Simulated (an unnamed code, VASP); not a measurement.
Two plane-wave programs on Ca2TeSe

```
Se Te Ca
1.0
     2.17460    1.25551    7.12899
    -2.17460    1.25551    7.12899
     0.00000   -2.51102    7.12899
Se Te Ca
1 1 2
Direct
  0.00000 0.00000 0.00000
  0.50000 0.50000 0.50000
  0.25538 0.25538 0.25538
  0.74462 0.74462 0.74462
```

Alike in both runs: task single point; functional r2SCAN; k mesh 8 × 8 × 8; no spin polarisation.

```csv
,VASP,unnamed code
version,VASP 6.6.1,unnamed code
potentials or method,"VASP PAW PBE potentials, release 64 (Se, Te, Ca_sv)","plane waves, PAW"
plane-wave cutoff (eV),520,500
occupations,"gaussian, width 0.01 eV",fixed
valence electrons in the cell,32,52
```

The unnamed code gave:

```
gap on the k mesh at the Fermi level (eV) : 1.96
pressure (GPa)                            : 0.0
rms of the force components (eV/Å)        : 0.002
```

**Question.** What did VASP give for the same quantities?

**Answer.** gap on the k mesh at the Fermi level (eV): 1.95; pressure (GPa): 0.2; rms of the force components (eV/Å): 0.004.

VASP's potentials were made for PBE, not for r2SCAN. Atom by atom the forces differ by 0.002 eV/Å (rms over components). VASP's potentials hold 32 valence electrons a cell and the unnamed code's 52, so a difference there can come from the potentials and not from the codes.

Spin-orbit coupling is off throughout.

Cost of the runs:

|  | VASP | unnamed code |
| --- | --- | --- |
| wall time | not given | 37 s |
| run on | 1 core | 2 threads |
| processor | Intel Xeon 6975P-C (Granite Rapids) | Arm Neoverse N1 |
| launch command | `mpirun -np 1 vasp_std > vasp.out` | `dft run input.yaml --threads 2 --pin off --max-ram 2764MiB --backend cpu --events-out ev --progress --plain --runs-dir out` |

Each run was timed once on a shared host, so it is rough. A run may also have computed things that aren't shown. The unnamed code was a development build. These times show the scale of the cost.
